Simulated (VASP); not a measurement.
# AlP (F-43m) in VASP: further runs

Runs on AlP. Level: PBE. Tasks: electric field gradients.

Program: VASP 6.6.1. These are calculated values, not measurements. Logs are shortened: lines on timing, memory, paths and dates and some standing lists are left out, and cuts for length are marked.

### Step 1. The cell of the first run

The structure is cubic, space group F-43m (No. 216). The conventional cell has a = 5.405 Å, b = 5.405 Å, c = 5.405 Å, α = 90.00°, β = 90.00°, γ = 90.00°. Within 3.1 Å of Al (site symmetry -43m) lie 4 P at 2.34 Å. P (site symmetry -43m) has 4 Al at 2.34 Å within 3.1 Å.

### Step 2. Electric field gradients, PBE (19.74 Å³/atom)

Contents of INCAR:

```
SYSTEM = AlP
PREC     = Accurate       ! precision mode
ENCUT    = 400            ! plane-wave cutoff, eV
EDIFF    = 1E-8           ! SCF threshold, eV
ISMEAR   = -1             ! smearing method
SIGMA    = 0.03           ! smearing width, eV
LREAL    = .False.        ! projectors in reciprocal space
LASPH    = .True.         ! aspherical terms in the spheres
NELM     = 120            ! most SCF steps
ALGO     = Normal         ! electronic algorithm
ISIF     = 2              ! what is computed and relaxed
LWAVE    = .False.        ! write WAVECAR
LCHARG   = .False.        ! write CHGCAR
GGA      = PE             ! functional
LEFG     = .True.       
NBANDS   = 11             ! bands
GGA_COMPAT= .False.
```

Contents of KPOINTS:

```
regular mesh
0
Gamma
  12 12 12
  0 0 0
```

Contents of POSCAR:

```
AlP
1.0
    0.0000000000      2.7025955558      2.7025955558
    2.7025955558      0.0000000000      2.7025955558
    2.7025955558      2.7025955558      0.0000000000
Al P
1 1
Direct
    0.0000000000      0.0000000000      0.0000000000
    0.7500000000      0.7500000000      0.7500000000
```

Potentials or basis: VASP PAW PBE potentials, release 64 (Al, P).

Started as:

```bash
$ cat potpaw_PBE.64/Al/POTCAR potpaw_PBE.64/P/POTCAR > POTCAR
$ mpirun -np 1 vasp_std > vasp.out
```

OUTCAR:

```text
SYSTEM = AlP
   PREC = Accurate
   ENCUT = 400
   EDIFF = 1E-8
   ISMEAR = -1
   LREAL = .False.
   LASPH = .True.
   NELM = 120
   ISIF = 2
   GGA = PE

 ion  position               nearest neighbor table
   1  0.000  0.000  0.000-   2 2.34   2 2.34   2 2.34   2 2.34
   2  0.750  0.750  0.750-   1 2.34   1 2.34   1 2.34   1 2.34

  LATTYP: Found a face centered cubic cell.
 ALAT       =     5.4051911116

  Lattice vectors:

 A1 = (   0.0000000000,   2.7025955558,   2.7025955558)
 A2 = (   2.7025955558,   0.0000000000,   2.7025955558)
 A3 = (   2.7025955558,   2.7025955558,   0.0000000000)

Analysis of symmetry for initial positions (statically):
=====================================================================
 Subroutine PRICEL returns:
 Original cell was already a primitive cell.

 Routine SETGRP: Setting up the symmetry group for a
 face centered cubic supercell.

 Subroutine GETGRP returns: Found 24 space group operations
 (whereof 24 operations were pure point group operations)
 out of a pool of 48 trial point group operations.

The static configuration has the point symmetry T_d .

Analysis of symmetry for dynamics (positions and initial velocities):
=====================================================================
 Subroutine PRICEL returns:
 Original cell was already a primitive cell.

 Routine SETGRP: Setting up the symmetry group for a
 face centered cubic supercell.

 Subroutine GETGRP returns: Found 24 space group operations
 (whereof 24 operations were pure point group operations)
 out of a pool of 48 trial point group operations.

The dynamic configuration has the point symmetry T_d .

 Subroutine INISYM returns: Found 24 space group operations
 (whereof 24 operations are pure point group operations),
 and found     1 'primitive' translations

----------------------------------------------------------------------------------------

                                     Primitive cell

  volume of cell :      39.4796

  direct lattice vectors                    reciprocal lattice vectors
     0.000000000  2.702595556  2.702595556    -0.185007334  0.185007334  0.185007334
     2.702595556  0.000000000  2.702595556     0.185007334 -0.185007334  0.185007334
[... 134 lines left out ...]

 val. band max:        4.8611987401   @ k =   0.0000   0.0000   0.0000
 cond. band min:       6.3792988219   @ k =   0.5000   0.5000   0.0000
 fundamental gap:      1.5181000818
 Fermi energy:         5.4644997780

 k-point     1 :       0.0000    0.0000    0.0000
  band No.  band energies     occupation
      1      -6.8207      2.00000
      2       4.8612      2.00000
      3       4.8612      2.00000
      4       4.8612      2.00000
      5       8.4283      0.00000
      6       9.4653      0.00000
      7       9.4653      0.00000
      8       9.4653      0.00000
      9      13.7312      0.00000
     10      13.7312      0.00000
     11      15.3675      0.00000
[... 309 lines left out ...]
 k-point    24 :      -0.4167    0.1667    0.0000
  band No.  band energies     occupation
      1      -4.8856      2.00000
      2      -0.5241      2.00000
      3       2.6189      2.00000
      4       3.7808      2.00000
      5       8.3685      0.00000
      6       9.9860      0.00000
      7      10.6379      0.00000
      8      13.3223      0.00000
      9      14.8978      0.00000
     10      15.1455      0.00000
     11      17.2095      0.00000

 [... further k-points ...]

------------------------ aborting loop because EDIFF is reached ----------------------------------------

  FORCE on cell =-STRESS in cart. coord.  units (eV):
  Direction    XX          YY          ZZ          XY          YZ          ZX
  --------------------------------------------------------------------------------------
  -------------------------------------------------------------------------------------
  Total        1.2632505      1.2632505      1.2632505      0.0000000      0.0000000      0.0000000
  in kB       51.2657010     51.2657010     51.2657010      0.0000000      0.0000000      0.0000000
  external PRESSURE =      51.2657010 kB  Pullay stress =       0.0000000 kB

 VOLUME and BASIS-vectors are now :
 -----------------------------------------------------------------------------
  energy-cutoff  :      400.00
  volume of cell :       39.48
      direct lattice vectors                 reciprocal lattice vectors
     0.000000000  2.702595556  2.702595556    -0.185007334  0.185007334  0.185007334
     2.702595556  0.000000000  2.702595556     0.185007334 -0.185007334  0.185007334
     2.702595556  2.702595556  0.000000000     0.185007334  0.185007334 -0.185007334

 POSITION                                       TOTAL-FORCE (eV/Angst)
 -----------------------------------------------------------------------------------
      0.00000      0.00000      0.00000        -0.000000     -0.000000     -0.000000
      4.05389      4.05389      4.05389         0.000000      0.000000      0.000000
 -----------------------------------------------------------------------------------
    total drift:                               -0.000000     -0.000000     -0.000000

  FREE ENERGIE OF THE ION-ELECTRON SYSTEM (eV)
  ---------------------------------------------------
  free  energy   TOTEN  =       -10.3428232302 eV

  energy  without entropy=      -10.3428232302  energy(sigma->0) =      -10.34282323

 Electric field gradients (V/A^2)
---------------------------------------------------------------------
 ion       V_xx      V_yy      V_zz      V_xy      V_xz      V_yz
---------------------------------------------------------------------
   1      -0.000     0.000     0.000     0.000     0.000     0.000
   2      -0.000    -0.000    -0.000     0.000     0.000     0.000
---------------------------------------------------------------------

 Electric field gradients after diagonalization (V/A^2)
 (convention: |V_zz| > |V_xx| > |V_yy|)
----------------------------------------------------------------------
 ion       V_xx      V_yy      V_zz     asymmetry (V_yy - V_xx)/ V_zz
----------------------------------------------------------------------
   1      -0.000    -0.000     0.000       0.000
   2      -0.000    -0.000     0.000       0.000
----------------------------------------------------------------------

           NMR quadrupolar parameters

 Cq : quadrupolar parameter    Cq=e*Q*V_zz/h
 eta: asymmetry parameters     (V_yy - V_xx)/ V_zz
 Q  : nuclear electric quadrupole moment in mb (millibarn)
----------------------------------------------------------------------
 ion       Cq(MHz)       eta       Q (mb)
----------------------------------------------------------------------
   1       0.000       0.000       1.000
   2       0.000       0.000       1.000
----------------------------------------------------------------------
```

It took 46 s on 1 thread of Intel Xeon 8259CL, shared host; peak memory 0.16 GiB.

Results:

- Free energy: -10.3428 eV
- Pressure: 5.1 GPa
- Band gap on the k mesh: 1.52 eV (least direct gap 3.57 eV)
- Largest electric field gradient by atom: under 0.05 V/Å² on every atom

Levels at points of the mesh, in eV from the valence-band top:
```
           k point  band 1  band 2  band 3  band 4  band 5  band 6  band 7  band 8
(0.00, 0.00, 0.00)  -11.68    0.00    0.00    0.00    3.57    4.60    4.60    4.60
(0.50, 0.00, 0.00)   -9.93   -5.66   -0.78   -0.78    2.93    4.83    4.83    8.36
(0.50, 0.50, 0.00)   -9.23   -5.41   -2.17   -2.17    1.52    2.46   11.34   11.34
```

Caveat: the cell stands under pressure. A k mesh can miss the band edges.

### Step 3. Electric field gradients, PBE

This run uses another cell than the first one, of 20.25 Å³/atom.

Contents of INCAR:

```
ALGO     = Normal         # electronic algorithm
EDIFF    = 1E-8           # SCF threshold, eV
ENCUT    = 400            # plane-wave cutoff, eV
GGA      = PE             # functional
GGA_COMPAT= False        
ISIF     = 2              # what is computed and relaxed
ISMEAR   = -1             # smearing method
LASPH    = True           # aspherical terms in the spheres
LCHARG   = False          # write CHGCAR
LEFG     = True         
LREAL    = False          # projectors in reciprocal space
LWAVE    = False          # write WAVECAR
NBANDS   = 11             # bands
NELM     = 120            # most SCF steps
PREC     = Accurate       # precision mode
SIGMA    = 0.03           # smearing width, eV
```

Contents of KPOINTS:

```
k-points
0
Gamma
  12 12 12
```

Contents of POSCAR:

```
AlP
1.0
    0.0000000000      2.7255000000      2.7255000000
    2.7255000000      0.0000000000      2.7255000000
    2.7255000000      2.7255000000      0.0000000000
Al P
1 1
Direct
    0.0000000000      0.0000000000      0.0000000000
    0.7500000000      0.7500000000      0.7500000000
```

Potentials or basis: VASP PAW PBE potentials, release 64 (Al, P).

Started as:

```bash
$ cat potpaw_PBE.64/Al/POTCAR potpaw_PBE.64/P/POTCAR > POTCAR
$ mpirun -np 1 vasp_std > vasp.out
```

OUTCAR:

```text
EDIFF = 1E-8
   ENCUT = 400
   GGA = PE
   ISIF = 2
   ISMEAR = -1
   LASPH = True
   LREAL = False
   NELM = 120
   PREC = Accurate

 ion  position               nearest neighbor table
   1  0.000  0.000  0.000-   2 2.36   2 2.36   2 2.36   2 2.36
   2  0.750  0.750  0.750-   1 2.36   1 2.36   1 2.36   1 2.36

  LATTYP: Found a face centered cubic cell.
 ALAT       =     5.4510000000

  Lattice vectors:

 A1 = (   0.0000000000,   2.7255000000,   2.7255000000)
 A2 = (   2.7255000000,   0.0000000000,   2.7255000000)
[... 549 lines left out ...]
  free  energy   TOTEN  =       -10.3673016064 eV

  energy  without entropy=      -10.3673016064  energy(sigma->0) =      -10.36730161

 Electric field gradients (V/A^2)
---------------------------------------------------------------------
 ion       V_xx      V_yy      V_zz      V_xy      V_xz      V_yz
---------------------------------------------------------------------
   1       0.000    -0.000    -0.000    -0.000    -0.000    -0.000
   2       0.000     0.000    -0.000     0.000     0.000     0.000
---------------------------------------------------------------------

 Electric field gradients after diagonalization (V/A^2)
 (convention: |V_zz| > |V_xx| > |V_yy|)
----------------------------------------------------------------------
 ion       V_xx      V_yy      V_zz     asymmetry (V_yy - V_xx)/ V_zz
----------------------------------------------------------------------
   1       0.000     0.000    -0.000       0.000
   2      -0.000    -0.000     0.000       0.000
----------------------------------------------------------------------

           NMR quadrupolar parameters

 Cq : quadrupolar parameter    Cq=e*Q*V_zz/h
 eta: asymmetry parameters     (V_yy - V_xx)/ V_zz
 Q  : nuclear electric quadrupole moment in mb (millibarn)
----------------------------------------------------------------------
 ion       Cq(MHz)       eta       Q (mb)
----------------------------------------------------------------------
   1      -0.000       0.000       1.000
   2       0.000       0.000       1.000
----------------------------------------------------------------------
```

It took 48 s on 1 thread of Intel Xeon 8259CL, shared host; peak memory 0.16 GiB.

Results:

| Quantity | Value |
| --- | --- |
| Free energy | -10.3673 eV |
| Pressure | 2.6 GPa |
| Band gap on the k mesh | 1.57 eV (least direct gap 3.35 eV) |
| Largest electric field gradient by atom | under 0.05 V/Å² on every atom |

Levels at points of the mesh, in eV from the valence-band top:
| k point | band 2 | band 3 | band 4 | band 5 | band 6 | band 7 |
| --- | --- | --- | --- | --- | --- | --- |
| (0.00, 0.00, 0.00) | 0.00 | 0.00 | 0.00 | 3.35 | 4.57 | 4.57 |
| (0.50, 0.00, 0.00) | -5.55 | -0.77 | -0.77 | 2.83 | 4.82 | 4.82 |
| (0.50, 0.50, 0.00) | -5.32 | -2.11 | -2.11 | 1.57 | 2.47 | 11.12 |

[end of part 1 of 2]
